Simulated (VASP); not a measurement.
# SnO3 (Pm-3n) in VASP: a series of runs, part 2 of 2

VASP 6.6.1. The steps go on from the part before.

**4. Single point, PBE**

This run uses another cell than the first one, of 9.39 Å³/atom.

INCAR

```
SYSTEM = SnO3
PREC = Accurate ; ENCUT = 520
EDIFF = 1E-6 ; ISMEAR = 0
SIGMA = 0.1 ; LREAL = .False.
LASPH = .True. ; NELM = 80
ALGO = Normal ; ISIF = 2
LWAVE = .False. ; LCHARG = .False.
GGA = PE ; NBANDS = 42
```

KPOINTS

```
regular mesh
0
Gamma
  10 10 10
  0 0 0
```

POSCAR

```
SnO3
1.0
    4.2190560526      0.0000000000      0.0000000000
    0.0000000000      4.2190560526      0.0000000000
    0.0000000000      0.0000000000      4.2190560526
Sn O
2 6
Direct
    0.5000000000      0.5000000000      0.5000000000
    0.0000000000      0.0000000000      0.0000000000
    0.5000000000      0.2500000000      0.0000000000
    0.5000000000      0.7500000000      0.0000000000
    0.2500000000      0.0000000000      0.5000000000
    0.7500000000      0.0000000000      0.5000000000
    0.0000000000      0.5000000000      0.2500000000
    0.0000000000      0.5000000000      0.7500000000
```

Potentials or basis: VASP PAW PBE potentials, release 64 (Sn_d, O).

Started as:

```console
cat potpaw_PBE.64/Sn_d/POTCAR potpaw_PBE.64/O/POTCAR > POTCAR
mpirun -np 1 vasp_std > vasp.out
```

OUTCAR:

```text
SYSTEM = SnO3
   PREC = Accurate
   ENCUT = 520
   EDIFF = 1E-6
   ISMEAR = 0
   LREAL = .False.
   LASPH = .True.
   NELM = 80
   ISIF = 2
   GGA = PE

 ion  position               nearest neighbor table
   1  0.500  0.500  0.500-   3 2.36   4 2.36   5 2.36   6 2.36   7 2.36   8 2.36   3 2.36   4 2.36
                             5 2.36   6 2.36   7 2.36   8 2.36   2 3.65   2 3.65   2 3.65   2 3.65
   2  0.000  0.000  0.000-   3 2.36   4 2.36   5 2.36   6 2.36   7 2.36   8 2.36   5 2.36   6 2.36
                             7 2.36   8 2.36   3 2.36   4 2.36   1 3.65   1 3.65   1 3.65   1 3.65
   3  0.500  0.250  0.000-   1 2.36   2 2.36   1 2.36   2 2.36
   4  0.500  0.750  0.000-   1 2.36   2 2.36   1 2.36   2 2.36
[... 1300 lines left out ...]
  external PRESSURE =       1.3916190 kB  Pullay stress =       0.0000000 kB

 VOLUME and BASIS-vectors are now :
 -----------------------------------------------------------------------------
  energy-cutoff  :      520.00
  volume of cell :       75.10
      direct lattice vectors                 reciprocal lattice vectors
     4.219056053  0.000000000  0.000000000     0.237019842  0.000000000  0.000000000
     0.000000000  4.219056053  0.000000000     0.000000000  0.237019842  0.000000000
     0.000000000  0.000000000  4.219056053     0.000000000  0.000000000  0.237019842

 POSITION                                       TOTAL-FORCE (eV/Angst)
 -----------------------------------------------------------------------------------
      2.10953      2.10953      2.10953         0.000000     -0.000000      0.000000
      0.00000      0.00000      0.00000         0.000000     -0.000000      0.000000
      2.10953      1.05476      0.00000        -0.000000      0.000000     -0.000000
      2.10953      3.16429      0.00000         0.000000     -0.000000     -0.000000
      1.05476      0.00000      2.10953        -0.000000      0.000000      0.000000
      3.16429      0.00000      2.10953         0.000000     -0.000000     -0.000000
      0.00000      2.10953      1.05476         0.000000     -0.000000      0.000000
      0.00000      2.10953      3.16429         0.000000     -0.000000     -0.000000
 -----------------------------------------------------------------------------------
    total drift:                                0.000000     -0.000000      0.000000

  FREE ENERGIE OF THE ION-ELECTRON SYSTEM (eV)
  ---------------------------------------------------
  free  energy   TOTEN  =       -38.9563574773 eV

  energy  without entropy=      -38.9476109098  energy(sigma->0) =      -38.95198419
```

OSZICAR:

```text
N       E                     dE             d eps       ncg     rms          rms(c)
DAV:   1     0.804409513580E+03    0.80441E+03   -0.30745E+04  5448   0.241E+03
DAV:   2     0.820169938334E+02   -0.72239E+03   -0.67909E+03  5152   0.641E+02
DAV:   3    -0.371578410105E+02   -0.11917E+03   -0.11168E+03  5552   0.208E+02
DAV:   4    -0.435884162090E+02   -0.64306E+01   -0.63477E+01  5060   0.530E+01
DAV:   5    -0.437726731459E+02   -0.18426E+00   -0.18377E+00  5408   0.949E+00    0.139E+01
DAV:   6    -0.390258996767E+02    0.47468E+01   -0.93710E+00  6644   0.586E+01    0.539E+00
DAV:   7    -0.390140324963E+02    0.11867E-01   -0.17267E+00  5914   0.704E+00    0.286E+00
DAV:   8    -0.389681023173E+02    0.45930E-01   -0.26377E-01  5092   0.346E+00    0.706E-01
DAV:   9    -0.389560758262E+02    0.12026E-01   -0.39054E-02  6240   0.247E+00    0.130E-01
DAV:  10    -0.389563641118E+02   -0.28829E-03   -0.42035E-03  6524   0.754E-01    0.655E-02
DAV:  11    -0.389563840481E+02   -0.19936E-04   -0.62178E-04  7014   0.284E-01    0.381E-02
DAV:  12    -0.389563607024E+02    0.23346E-04   -0.85030E-05  6136   0.825E-02    0.166E-02
DAV:  13    -0.389563568533E+02    0.38490E-05   -0.13894E-05  5086   0.219E-02    0.246E-03
DAV:  14    -0.389563574773E+02   -0.62396E-06   -0.63940E-07  2420   0.136E-02
   1 F= -.38956357E+02 E0= -.38951984E+02  d E =-.874657E-02
```

stdout:

```text
POSCAR found type information on POSCAR SnO
 POSCAR found :  2 types and       8 ions
 scaLAPACK will be used
 LDA part: xc-table for (Slater+PW92), standard interpolation
 POSCAR, INCAR and KPOINTS ok, starting setup
 FFT: planning ... GRIDC
 FFT: planning ... GRID_SOFT
 FFT: planning ... GRID
 WAVECAR not read
 entering main loop
```

Wall time 1.9 min (1 thread of AMD EPYC 7R13 (Zen 3), shared host); peak memory 0.23 GiB.

What came out:

```
Free energy            : -38.9564 eV
Pressure               : 0.1 GPa
Band gap on the k mesh : zero (bands 32 and 33 overlap by 1.72 eV)
```

Caveat: spin-orbit coupling is left out, which moves the levels of the heavy elements.

**5. Single point, PBE**

This run uses another cell than the first one, of 9.39 Å³/atom.

INCAR

```
ALGO     = Normal         # electronic algorithm
EDIFF    = 1E-6           # SCF threshold, eV
ENCUT    = 520            # plane-wave cutoff, eV
GGA      = PE             # functional
ISIF     = 2              # what is computed and relaxed
ISMEAR   = 0              # smearing method
LASPH    = T              # aspherical terms in the spheres
LCHARG   = T              # write CHGCAR
LELF     = T              # ELF
LREAL    = F              # projectors in reciprocal space
LVHAR    = T            
LWAVE    = F              # write WAVECAR
NBANDS   = 42             # bands
NELM     = 100            # most SCF steps
PREC     = Accurate       # precision mode
SIGMA    = 0.1            # smearing width, eV
```

KPOINTS

```
k-points
0
Gamma
  10 10 10
```

POSCAR is that of step 4.

Started as:

```console
cat potpaw_PBE.64/Sn_d/POTCAR potpaw_PBE.64/O/POTCAR > POTCAR
mpirun -np 1 vasp_std > vasp.out
```

It took 1.9 min on 1 thread of AMD EPYC 7R13 (Zen 3), shared host; peak memory 0.23 GiB.

The run converged. Its results:

```
Free energy            : -38.9564 eV
Pressure               : 0.1 GPa
Band gap on the k mesh : zero (bands 32 and 33 overlap by 1.72 eV)
```

Levels at points of the mesh, in eV from the Fermi level:
| k point | band 29 | band 30 | band 31 | band 32 | band 33 | band 34 | band 35 | band 36 |
| --- | --- | --- | --- | --- | --- | --- | --- | --- |
| (0.00, 0.00, 0.00) | -0.98 | -0.67 | -0.67 | -0.67 | 1.33 | 1.73 | 1.73 | 1.73 |
| (0.50, 0.00, 0.00) | -1.42 | -1.42 | -0.55 | -0.55 | 1.77 | 1.77 | 2.09 | 2.09 |
| (0.50, 0.50, 0.00) | -0.85 | -0.85 | -0.57 | -0.57 | -0.15 | 1.81 | 3.28 | 3.28 |
| (0.50, 0.50, 0.50) | -1.19 | -1.19 | -0.97 | -0.97 | -0.97 | -0.97 | 4.30 | 4.30 |

Caveat: spin-orbit coupling is left out, which moves the levels of the heavy elements.

**6. Overview**

| cell | k mesh | gap on the mesh (eV) | pressure (GPa) |
| --- | --- | --- | --- |
| a = 4.225 Å, 8 atoms | 4 × 4 × 4 | none | 0.1 |
| a = 4.664 Å, 8 atoms | 4 × 4 × 4 | none | -26.9 |
| a = 4.219 Å, 8 atoms | 10 × 10 × 10 | none | 0.1 |

Alike in all rows: task single point; level PBE; potentials or basis VASP PAW PBE potentials, release 64 (Sn_d, O); no spin polarisation; cutoff (eV) 520; smearing gaussian 0.1 eV.

Caveats: some runs use coarse meshes; spin-orbit coupling is left out, which moves the levels of the heavy elements; the cell stands under tension (at least some runs).

Absolute energies hang on the potentials; compare differences alone.
